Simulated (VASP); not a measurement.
# PbO (P6_3mc) in VASP: a series of runs

PbO is run at these levels: r2SCAN, PBE, LDA, PBEsol; tasks: single point, relaxation of cell and atoms.

Everything below comes from runs of VASP 6.6.1. Logs are shortened: lines on timing, memory, paths and dates and some standing lists are left out, and cuts for length are marked.

## 1. The cell of the first run

Symmetry: P6_3mc, No. 186, hexagonal system. The conventional cell has a = 4.197 Å, b = 4.197 Å, c = 5.622 Å, α = 90.00°, β = 90.00°, γ = 120.00°. Pb (site symmetry 3m) has 4 O at 2.33 to 2.47 Å within 3.1 Å. Within 3.1 Å of O (site symmetry 3m) lie 4 Pb at 2.33 to 2.47 Å.

## 2. Single point, r2SCAN

File POSCAR:

```
PbO
1.0
    4.1968627715      0.0000000000      0.0000000000
   -2.0984313858      3.6345897763      0.0000000000
    0.0000000000      0.0000000000      5.6222891698
Pb O
2 2
Direct
    0.3333333333      0.6666666667     -0.0195315528
    0.6666666667      0.3333333333      0.4804684472
    0.3333333333      0.6666666667      0.3945315528
    0.6666666667      0.3333333333      0.8945315528
```

File INCAR.step1:

```
SYSTEM = PbO
ALGO = Normal
EDIFF = 1E-4
ENCUT = 520
GGA = PE
ISMEAR = -1
LASPH = .True.
LCHARG = .False.
LREAL = .False.
LWAVE = .True.
NBANDS = 28
NELM = 100
PREC = Accurate
SIGMA = 0.02
```

File INCAR.step2:

```
SYSTEM = PbO
ALGO = Normal
EDIFF = 1E-6
ENCUT = 520
ISIF = 2
ISMEAR = -1
ISTART = 1
LASPH = .True.
LCHARG = .False.
LMIXTAU = .True.
LREAL = .False.
LWAVE = .False.
METAGGA = R2SCAN
NBANDS = 28
NELM = 100
PREC = Accurate
SIGMA = 0.02
```

File KPOINTS:

```
k-points
0
Gamma
  6 6 4
  0 0 0
```

Potentials or basis: VASP PAW PBE potentials, release 64 (Pb_d, O).

Run with:

```bash
$ cat potpaw_PBE.64/Pb_d/POTCAR potpaw_PBE.64/O/POTCAR > POTCAR
$ cp INCAR.step1 INCAR
$ mpirun -np 1 vasp_std > vasp.out
$ cp INCAR.step2 INCAR
$ mpirun -np 1 vasp_std > vasp.out
```

OUTCAR:

```text
SYSTEM = PbO
   EDIFF = 1E-6
   ENCUT = 520
   ISIF = 2
   ISMEAR = -1
   ISTART = 1
   LASPH = .True.
   LREAL = .False.
   METAGGA = R2SCAN
   NELM = 100
   PREC = Accurate

 ion  position               nearest neighbor table
   1  0.333  0.667  0.980-   3 2.33   4 2.47   4 2.47   4 2.47   2 3.71   2 3.71   2 3.71   2 3.71
                             2 3.71   2 3.71
   2  0.667  0.333  0.480-   4 2.33   3 2.47   3 2.47   3 2.47   1 3.71   1 3.71   1 3.71   1 3.71
                             1 3.71   1 3.71
   3  0.333  0.667  0.395-   1 2.33   2 2.47   2 2.47   2 2.47
   4  0.667  0.333  0.895-   2 2.33   1 2.47   1 2.47   1 2.47

  LATTYP: Found a hexagonal cell.
 ALAT       =     4.1968627715
 C/A-ratio  =     1.3396409356

  Lattice vectors:

 A1 = (   4.1968627715,   0.0000000000,   0.0000000000)
 A2 = (  -2.0984313858,   3.6345897763,   0.0000000000)
 A3 = (   0.0000000000,   0.0000000000,   5.6222891698)

Analysis of symmetry for initial positions (statically):
=====================================================================
 Subroutine PRICEL returns:
 Original cell was already a primitive cell.

 Routine SETGRP: Setting up the symmetry group for a
 hexagonal supercell.

 Subroutine GETGRP returns: Found 12 space group operations
 (whereof  6 operations were pure point group operations)
 out of a pool of 24 trial point group operations.

The static configuration has the point symmetry C_3v.
 The point group associated with its full space group is C_6v.

Analysis of symmetry for dynamics (positions and initial velocities):
=====================================================================
 Subroutine PRICEL returns:
 Original cell was already a primitive cell.

 Routine SETGRP: Setting up the symmetry group for a
 hexagonal supercell.

 Subroutine GETGRP returns: Found 12 space group operations
 (whereof  6 operations were pure point group operations)
 out of a pool of 24 trial point group operations.

The dynamic configuration has the point symmetry C_3v.
 The point group associated with its full space group is C_6v.

 Subroutine INISYM returns: Found 12 space group operations
 (whereof  6 operations are pure point group operations),
 and found     1 'primitive' translations

----------------------------------------------------------------------------------------

                                     Primitive cell

  volume of cell :      85.7617

  direct lattice vectors                    reciprocal lattice vectors
     4.196862772  0.000000000  0.000000000     0.238273218  0.137567107  0.000000000
    -2.098431386  3.634589776  0.000000000     0.000000000  0.275134214  0.000000000
     0.000000000  0.000000000  5.622289170     0.000000000  0.000000000  0.177863495

  length of vectors
     4.196862772  4.196862772  5.622289170     0.275134214  0.275134214  0.177863495

  position of ions in fractional coordinates (direct lattice)
     0.333333333  0.666666667  0.980468447
     0.666666667  0.333333333  0.480468447
     0.333333333  0.666666667  0.394531553
     0.666666667  0.333333333  0.894531553

  ion indices of the primitive-cell ions
   primitive index   ion index
                 1           1
                 2           2
                 3           3
                 4           4

----------------------------------------------------------------------------------------

 KPOINTS: k-points

Automatic generation of k-mesh.
 Grid dimensions read from file:
 generate k-points for:    6    6    4

 Generating k-lattice:

  Cartesian coordinates                     Fractional coordinates (reciprocal lattice)
     0.039712203  0.022927851  0.000000000     0.166666667 -0.000000000  0.000000000
     0.000000000  0.045855702  0.000000000     0.000000000  0.166666667  0.000000000
     0.000000000  0.000000000  0.044465874     0.000000000  0.000000000  0.250000000

  Length of vectors
     0.045855702  0.045855702  0.044465874

  Shift w.r.t. Gamma in fractional coordinates (k-lattice)
     0.000000000  0.000000000  0.000000000

 Subroutine IBZKPT returns following result:
 ===========================================

 Found     21 irreducible k-points:

 Following reciprocal coordinates:
            Coordinates               Weight
  0.000000  0.000000  0.000000      1.000000
  0.166667 -0.000000  0.000000      6.000000
  0.333333 -0.000000  0.000000      6.000000
  0.500000  0.000000  0.000000      3.000000
  0.166667  0.166667  0.000000      6.000000
  0.333333  0.166667  0.000000     12.000000
[... 13 lines left out ...]
  0.333333  0.166667  0.500000     12.000000
  0.333333  0.333333  0.500000      2.000000
   k-points           NKPTS =     21   k-points in BZ     NKDIM =     21   number of bands    NBANDS=     28
   number of dos      NEDOS =    301   number of ions     NIONS =      4
   total plane-waves  NPLWV =  43008
   dimension x,y,z NGX =    32 NGY =   32 NGZ =   42
   dimension x,y,z NGXF=    64 NGYF=   64 NGZF=   84
   ions per type =               2   2
   NGX,Y,Z   is equivalent  to a cutoff of  12.68, 12.68, 12.42 a.u.
   NGXF,Y,Z  is equivalent  to a cutoff of  25.35, 25.35, 24.84 a.u.
 SYSTEM =  PbO
   PREC   = accura    normal or accurate (medium, high low for compatibility)
   ISTART =      1    job   : 0-new  1-cont  2-samecut
   ICHARG =      0    charge: 1-file 2-atom 10-const
   ISPIN  =      1    spin polarized calculation?
   LNONCOLLINEAR =      F non collinear calculations
   LSORBIT =      F    spin-orbit coupling
   LASPH  =      T    aspherical Exc in radial PAW
   ENCUT  =  520.0 eV  38.22 Ry    6.18 a.u.   7.80  7.80 10.45*2*pi/ulx,y,z
   NELM   =    100;   NELMIN=  2; NELMDL=  0     # of ELM steps
   EDIFF  = 0.1E-05   stopping-criterion for ELM
   LREAL  =      F    real-space projection
   EDIFFG = 0.1E-04   stopping-criterion for IOM
   NSW    =      0    number of steps for IOM
   IBRION =     -1    ionic relax: 0-MD 1-quasi-New 2-CG
   NFREE  =      0    steps in history (QN), initial steepest desc. (CG)
   ISIF   =      2    stress and relaxation
   ISYM   =      2    0-nonsym 1-usesym 2-fastsym
   POTIM  = 0.5000    time-step for ionic-motion
   TEBEG  =    0.0;   TEEND  =   0.0 temperature during run
   PSTRESS=    0.0 pullay stress
   NELECT =      40.0000    total number of electrons
   NUPDOWN=      -1.0000    fix difference up-down
   EMIN   =  10.00;   EMAX   =-10.00  energy-range for DOS
   EFERMI =   0.00;   METHOD = LEGACY
   ISMEAR =    -1;   SIGMA  =   0.02  broadening in eV -4-tet -1-fermi 0-gaus
   EFERMI_NEDOS =   21; number of points for ismear=-14 and -15
   IALGO  =     38    algorithm
   IMIX   =      4    mixing-type and parameters
     AMIX     =   0.40;   BMIX     =  1.00
     AMIX_MAG =   1.60;   BMIX_MAG =  1.00
  volume/ion in A,a.u.               =      21.44       144.69
  Fermi-wavevector in a.u.,A,eV,Ry     =   1.269591  2.399178 21.930692  1.611860
  Thomas-Fermi vector in A             =   2.402624
   LORBIT       =      0    0 simple, 1 ext, 2 COOP (PROOUT), +10 PAW based schemes
   METAGGA = R2SCAN    functional components
   LHFCALC =     F    Hartree Fock is set to
   AEXX    =    0.0000 exact exchange contribution
   IVDW    =     0    specifies the selected vdW correction
   LEPSILON=     F    determine dielectric tensor
   LRPA    =     F    only Hartree local field effects (RPA)
 non-spin polarized calculation
  energy-cutoff  :      520.00
  volume of cell :       85.76
 maximum number of plane-waves:      2360
 NGX is ok and might be reduce to    32

 number of electron      39.9999994 magnetization

 Free energy of the ion-electron system (eV)
  ---------------------------------------------------
  ext. energy  EPLUGINS =         0.00000000
  ---------------------------------------------------
  free energy    TOTEN  =      -128.55589804 eV

  energy without entropy =     -128.55589804  energy(sigma->0) =     -128.55589804

 E-fermi :   4.9332     XC(G=0): -10.0471

 val. band max:        4.4599172657   @ k =   0.3333   0.3333   0.5000
 cond. band min:       6.5029131128   @ k =   0.5000   0.0000   0.5000
 fundamental gap:      2.0429958472
 Fermi energy:         4.9332345627

 k-point     1 :       0.0000    0.0000    0.0000
  band No.  band energies     occupation
      1     -14.3035      2.00000
      2     -14.1940      2.00000
      3     -12.2605      2.00000
      4     -12.2605      2.00000
      5     -12.2268      2.00000
      6     -12.2268      2.00000
[... 20 lines left out ...]
     27      12.6818      0.00000
     28      15.0396      0.00000

 k-point     2 :       0.1667   -0.0000    0.0000
  band No.  band energies     occupation
      1     -14.2924      2.00000
      2     -14.1937      2.00000
      3     -12.2617      2.00000
      4     -12.2370      2.00000
      5     -12.2157      2.00000
      6     -12.2149      2.00000
[... 20 lines left out ...]
     27      13.8082      0.00000
     28      14.8723      0.00000

 k-point     3 :       0.3333   -0.0000    0.0000
  band No.  band energies     occupation
      1     -14.2680      2.00000
      2     -14.2019      2.00000
      3     -12.2725      2.00000
      4     -12.2400      2.00000
      5     -12.1899      2.00000
      6     -12.1888      2.00000
[... 20 lines left out ...]
     27      13.6400      0.00000
     28      15.1761      0.00000

 k-point     4 :       0.5000    0.0000    0.0000
  band No.  band energies     occupation
      1     -14.2515      2.00000
      2     -14.2137      2.00000
      3     -12.2788      2.00000
      4     -12.2432      2.00000
      5     -12.1754      2.00000
      6     -12.1703      2.00000
[... 485 lines left out ...]
     27      14.4844      0.00000
     28      14.4844      0.00000

 k-point    20 :       0.3333    0.1667    0.5000
  band No.  band energies     occupation
      1     -14.1711      2.00000
      2     -14.1711      2.00000
      3     -12.2372      2.00000
      4     -12.2372      2.00000
      5     -12.2091      2.00000
      6     -12.2091      2.00000
[... 20 lines left out ...]
     27      14.8211      0.00000
     28      14.8211      0.00000

 k-point    21 :       0.3333    0.3333    0.5000
  band No.  band energies     occupation
      1     -14.1693      2.00000
      2     -14.1693      2.00000
      3     -12.2337      2.00000
      4     -12.2337      2.00000
      5     -12.2034      2.00000
      6     -12.2034      2.00000
[... 20 lines left out ...]
     27      15.1762      0.00000
     28      15.1762      0.00000

------------------------ aborting loop because EDIFF is reached ----------------------------------------

  FORCE on cell =-STRESS in cart. coord.  units (eV):
  Direction    XX          YY          ZZ          XY          YZ          ZX
  --------------------------------------------------------------------------------------
  -------------------------------------------------------------------------------------
  Total        0.1204015      0.1204015      0.1958678     -0.0000000     -0.0000000      0.0000000
  in kB        2.2493088      2.2493088      3.6591508     -0.0000000     -0.0000000      0.0000000
  external PRESSURE =       2.7192561 kB  Pullay stress =       0.0000000 kB

 VOLUME and BASIS-vectors are now :
 -----------------------------------------------------------------------------
  energy-cutoff  :      520.00
  volume of cell :       85.76
      direct lattice vectors                 reciprocal lattice vectors
     4.196862772  0.000000000  0.000000000     0.238273218  0.137567107  0.000000000
    -2.098431386  3.634589776  0.000000000     0.000000000  0.275134214  0.000000000
     0.000000000  0.000000000  5.622289170     0.000000000  0.000000000  0.177863495

 POSITION                                       TOTAL-FORCE (eV/Angst)
 -----------------------------------------------------------------------------------
     -0.00000      2.42306      5.51248         0.000000     -0.000000     -0.037888
      2.09843      1.21153      2.70133        -0.000000      0.000000     -0.037888
     -0.00000      2.42306      2.21817         0.000000      0.000000      0.037888
      2.09843      1.21153      5.02932        -0.000000      0.000000      0.037888
 -----------------------------------------------------------------------------------
    total drift:                               -0.000000      0.000000     -0.001316

  FREE ENERGIE OF THE ION-ELECTRON SYSTEM (eV)
  ---------------------------------------------------
  free  energy   TOTEN  =      -128.5558980418 eV

  energy  without entropy=     -128.5558980418  energy(sigma->0) =     -128.55589804
```

It took 2.1 min on 1 thread of Intel Xeon Platinum 8259CL at 2.50GHz (Skylake/Cascade Lake), shared host; peak memory 0.23 GiB.

Results:

| Quantity | Value |
| --- | --- |
| Free energy | -128.5559 eV |
| Pressure | 0.3 GPa |
| Largest force | 0.038 eV/Å |
| Band gap on the k mesh | 2.04 eV (least direct gap 2.33 eV) |

Forces in eV/Å, atoms in the order of the input:
```
Pb   0.000  0.000 -0.038
Pb   0.000  0.000 -0.038
O    0.000  0.000  0.038
O    0.000  0.000  0.038
```

Caveat: the structure was generated, so it needn't be the stable form of PbO; the PAW data sets were made with another functional, which shifts forces and pressure a little; spin-orbit coupling is left out, which moves the levels of the heavy elements. A k mesh can miss the band edges.

## 3. Single point, PBE

File INCAR:

```
SYSTEM = PbO
PREC = Accurate
ENCUT = 520
EDIFF = 1E-7
ISMEAR = -1
SIGMA = 0.02
LREAL = .FALSE.
LASPH = .TRUE.
NELM = 100
ALGO = Normal
ISIF = 2
LWAVE = .FALSE.
LCHARG = .FALSE.
GGA = PE
NBANDS = 28
```

File KPOINTS:

```
Automatic mesh
0
G
  12 12 4
  0 0 0
```

POSCAR is that of step 2.

Potentials or basis: VASP PAW PBE potentials, release 64 (Pb_d, O).

Run with:

```bash
$ cat potpaw_PBE.64/Pb_d/POTCAR potpaw_PBE.64/O/POTCAR > POTCAR
$ mpirun -np 1 vasp_std > vasp.out
```

Wall time 92 s (1 thread of Intel Xeon Platinum 8259CL at 2.50GHz (Skylake/Cascade Lake), shared host); peak memory 0.26 GiB.

Results (log left out):

- Free energy: -20.8615 eV
- Pressure: 2.4 GPa
- Largest force: 0.109 eV/Å
- Band gap on the k mesh: 1.88 eV (least direct gap 2.08 eV)

Forces in eV/Å, atoms in the order of the input:
```
Pb   0.000  0.000 -0.109
Pb   0.000  0.000 -0.109
O    0.000  0.000  0.109
O    0.000  0.000  0.109
```

Stress tensor (GPa, compression positive):
```
2.09 0.00 0.00
0.00 2.09 0.00
0.00 0.00 3.06
```

Levels at points of the mesh, in eV from the valence-band top:
| k point | band 16 | band 17 | band 18 | band 19 | band 20 | band 21 | band 22 | band 23 | band 24 | band 25 |
| --- | --- | --- | --- | --- | --- | --- | --- | --- | --- | --- |
| (0.00, 0.00, 0.00) | -2.91 | -2.91 | -2.15 | -2.15 | -2.15 | 3.81 | 4.66 | 4.66 | 5.35 | 5.35 |
| (0.50, 0.00, 0.00) | -3.70 | -2.98 | -2.54 | -0.97 | -0.81 | 2.15 | 3.47 | 4.85 | 5.40 | 5.55 |
| (0.00, 0.00, 0.50) | -2.52 | -2.52 | -2.52 | -1.58 | -1.58 | 3.62 | 3.62 | 4.78 | 4.78 | 4.78 |
| (0.50, 0.00, 0.50) | -3.12 | -2.65 | -2.65 | -0.66 | -0.66 | 1.88 | 1.88 | 4.84 | 4.84 | 5.62 |

Caveat: the structure was generated, so it needn't be the stable form of PbO; spin-orbit coupling is left out, which moves the levels of the heavy elements. A k mesh can miss the band edges.

(Continued in part 2 of 2.)
